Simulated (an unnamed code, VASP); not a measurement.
GeP2S4: VASP beside the unnamed code

```xyz
7
Lattice="6.2850 0.0000 0.0000 0.0000 6.2850 0.0000 0.0000 0.0000 3.1668" Properties=species:S:1:pos:R:3 pbc="T T T"
Ge    0.0000    0.0000    0.0000
P     3.1425    0.0000    1.5834
P     0.0000    3.1425    1.5834
S     1.6367    1.6367    0.0000
S     4.6482    1.6367    0.0000
S     4.6482    4.6482    0.0000
S     1.6367    4.6482    0.0000
```

Alike in both runs: functional PBE; k mesh 6 × 6 × 12; occupations gaussian, width 0.1 eV; no spin polarisation.

The unnamed code relaxed the structure, and its values are those at the end. VASP's run is a single point on that final structure, the one shown.

|  | VASP | unnamed code |
| --- | --- | --- |
| version | VASP 6.6.1 | unnamed code |
| potentials or method | VASP PAW PBE potentials, release 64 (Ge_d, P, S) | scalar-relativistic, plane waves, PAW |
| plane-wave cutoff (eV) | 520 | 420 |
| valence electrons in the cell | 48 | 48 |

|  | VASP | unnamed code | unnamed code less VASP |
| --- | --- | --- | --- |
| gap on the k mesh at the Fermi level (eV) | none | none | - |
| pressure (GPa) | -0.2 | 0.0 | +0.16 |
| rms of the force components (eV/Å) | 0.007 | 0.000 | -0.0067 |

A gap of «none» marks a metal or a gap that the smearing closes.

Cost of the runs:

|  | VASP | unnamed code |
| --- | --- | --- |
| wall time | not given | 94 s |
| run on | 1 core | 1 thread |
| processor | Intel Xeon 8259CL | Arm Neoverse V2 |
| launch command | `mpirun -np 1 vasp_std > vasp.out` | `dft run input.yaml --threads 1 --pin off --max-ram 2560MiB --backend cpu --events-out ev --progress --plain --runs-dir out` |

Each time is that of a single run on a host shared with other jobs, which can slow it. The unnamed code's time covers its whole relaxation, of 6 steps. The unnamed code was a development build.
